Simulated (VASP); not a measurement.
A run of VASP 6.6.1:

The input INCAR:

```
SYSTEM = Rb3NaO2
  PREC = Accurate
  ENCUT = 600
  EDIFF = 1E-6
  ISMEAR = 0
  SIGMA = 0.15
  LREAL = .FALSE.
  LASPH = .TRUE.
  NELM = 120
  ALGO = Normal
  ISIF = 2
  LWAVE = .FALSE.
  LCHARG = .TRUE.
  GGA = PE
  LELF = .TRUE.
  LVHAR = .TRUE.
  NBANDS = 32
  GGA_COMPAT = .FALSE.
```

Contents of KPOINTS:

```
regular mesh
0
G
  2 2 3
  0 0 0
```

File POSCAR:

```
Rb3NaO2
1.0
    7.2234083181     -0.0000000031      0.0000000000
   -3.6117041564      6.2556551069      0.0000000000
    0.0000000000      0.0000000000      3.9032963969
Rb Na O
3 1 2
Direct
    0.5000000000      0.0000000000      0.5000000000
    0.5000000000      0.5000000000      0.5000000000
    0.0000000000      0.5000000000      0.5000000000
    0.0000000000      0.0000000000      0.0000000000
    0.3333333333      0.6666666667      0.0000000000
    0.6666666667      0.3333333333      0.0000000000
```

Potentials or basis: VASP PAW PBE potentials, release 64 (Rb_sv, Na_pv, O).

The run is started by

```bash
$ cat potpaw_PBE.64/Rb_sv/POTCAR potpaw_PBE.64/Na_pv/POTCAR potpaw_PBE.64/O/POTCAR > POTCAR
$ mpirun -np 1 vasp_std > vasp.out
```

Hardware: 1 thread of Intel(R) Xeon(R) Processor (Emerald Rapids), with other jobs on the host.

**Question.** Estimate the wall time of this run.

**Answer.** Wall time 46 s on 1 thread of Intel(R) Xeon(R) Processor (Emerald Rapids) (shared host), peak memory 0.33 GiB. Counts: scf iterations 18, k points 4.
